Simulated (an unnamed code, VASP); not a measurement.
## Two plane-wave programs on C

INCAR

```
SYSTEM = C
  ALGO = Normal
  DIPOL = 0.5 0.5 0.500
  EDIFF = 1E-6
  ENCUT = 520
  GGA = PS
  IDIPOL = 3
  ISIF = 2
  ISMEAR = 0
  LASPH = .TRUE.
  LCHARG = .TRUE.
  LDIPOL = .TRUE.
  LELF = .TRUE.
  LREAL = Auto
  LVACPOTAV = .TRUE.
  LVHAR = .TRUE.
  LWAVE = .FALSE.
  NBANDS = 56
  NELM = 80
  PREC = Accurate
  SIGMA = 0.05
```

KPOINTS

```
k-points
0
G
  11 4 1
  0 0 0
```

File POSCAR:

```
C
1.0
    2.4588631543      0.0000000000      0.0000000000
    0.0000000000      6.7297643143      0.0000000000
    0.0000000000      0.0000000000     25.7104541832
C
20
Direct
    0.5000000000      0.6445927086      0.2917101326
    0.0000000000      0.5557666168      0.3065973530
    0.0000000000      0.3780458171      0.3363426342
    0.5000000000      0.2892197253      0.3512298546
    0.5000000000      0.1114989255      0.3809751358
    0.0000000000      0.0226728338      0.3958623562
    0.0000000000      0.8449520340      0.4256076374
    0.5000000000      0.7561259422      0.4404948578
    0.5000000000      0.5784051425      0.4702401390
    0.0000000000      0.4895790507      0.4851273594
    0.0000000000      0.3118582510      0.5148726406
    0.5000000000      0.2230321592      0.5297598610
    0.5000000000      0.0453113594      0.5595051422
    0.0000000000      0.9564852677      0.5743923626
    0.0000000000      0.7787644679      0.6041376438
    0.5000000000      0.6899383761      0.6190248642
    0.5000000000      0.5122175764      0.6487701454
    0.0000000000      0.4233914846      0.6636573658
    0.0000000000      0.2456706848      0.6934026470
    0.5000000000      0.1568445931      0.7082898674
```

Input for the unnamed code:

```yaml
crystal:
  lattice:
    - [2.4588631543, 0.0, 0.0]
    - [0.0, 6.7297643143, 0.0]
    - [0.0, 0.0, 25.7104541832]
  atoms:
    - { symbol: C, position: [0.5, 0.6445927086, 0.2917101326] }
    - { symbol: C, position: [0.0, 0.5557666168, 0.306597353] }
    - { symbol: C, position: [0.0, 0.3780458171, 0.3363426342] }
    - { symbol: C, position: [0.5, 0.2892197253, 0.3512298546] }
    - { symbol: C, position: [0.5, 0.1114989255, 0.3809751358] }
    - { symbol: C, position: [0.0, 0.0226728338, 0.3958623562] }
    - { symbol: C, position: [0.0, 0.844952034, 0.4256076374] }
    - { symbol: C, position: [0.5, 0.7561259422, 0.4404948578] }
    - { symbol: C, position: [0.5, 0.5784051425, 0.470240139] }
    - { symbol: C, position: [0.0, 0.4895790507, 0.4851273594] }
    - { symbol: C, position: [0.0, 0.311858251, 0.5148726406] }
    - { symbol: C, position: [0.5, 0.2230321592, 0.529759861] }
    - { symbol: C, position: [0.5, 0.0453113594, 0.5595051422] }
    - { symbol: C, position: [0.0, 0.9564852677, 0.5743923626] }
    - { symbol: C, position: [0.0, 0.7787644679, 0.6041376438] }
    - { symbol: C, position: [0.5, 0.6899383761, 0.6190248642] }
    - { symbol: C, position: [0.5, 0.5122175764, 0.6487701454] }
    - { symbol: C, position: [0.0, 0.4233914846, 0.6636573658] }
    - { symbol: C, position: [0.0, 0.2456706848, 0.693402647] }
    - { symbol: C, position: [0.5, 0.1568445931, 0.7082898674] }
basis:
  ecutwfc: 420
kpoints:
  mp_grid: { grid: [11, 4, 1] }
hamiltonian:
  xc: pbesol
scf:
  occupations: { method: gaussian, width: 0.05 }
output:
  forces: true
  stress: true
  eigenvalues: true
  write_density: true
  write_potential: true
  elf: true
  volumetric_format: npy
efield:
  axis: 3
  dipole_correction: true
  ramp_width: 0.04
```

Alike in both runs: task single point; functional PBEsol; k mesh 11 × 4 × 1; occupations gaussian, width 0.05 eV; no spin polarisation.

```csv
,VASP,unnamed code
version,VASP 6.6.1,unnamed code
potentials or method,"VASP PAW PBE potentials, release 64 (C)","scalar-relativistic, plane waves, PAW"
plane-wave cutoff (eV),520,420
valence electrons in the cell,80,80
```

|  | VASP | unnamed code | unnamed code less VASP |
| --- | --- | --- | --- |
| gap on the k mesh at the Fermi level (eV) | none | none | - |
| rms of the force components (eV/Å) | 0.580 | 0.589 | +0.0086 |
| work function, face that differs most (eV) | 5.75 | 5.76 | +0.003 |

VASP's potentials were made for PBE, not for PBEsol. Atom by atom the forces differ by 0.014 eV/Å (rms over components). A gap of «none» marks a metal or a gap that the smearing closes. The unnamed code's warnings: xc potential rough in thin density.

Run times:

- unnamed code: 23 s of wall time on 2 threads of an Intel Xeon 6975P-C (Granite Rapids), started by `dft run input.yaml --threads 2 --pin off --max-ram 5120MiB --backend cpu --events-out ev --progress --plain --runs-dir out`.

Each time is that of a single run on a shared host, so it is rough. A run may also have computed things that aren't shown. The unnamed code was a development build. These times show the scale of the cost.
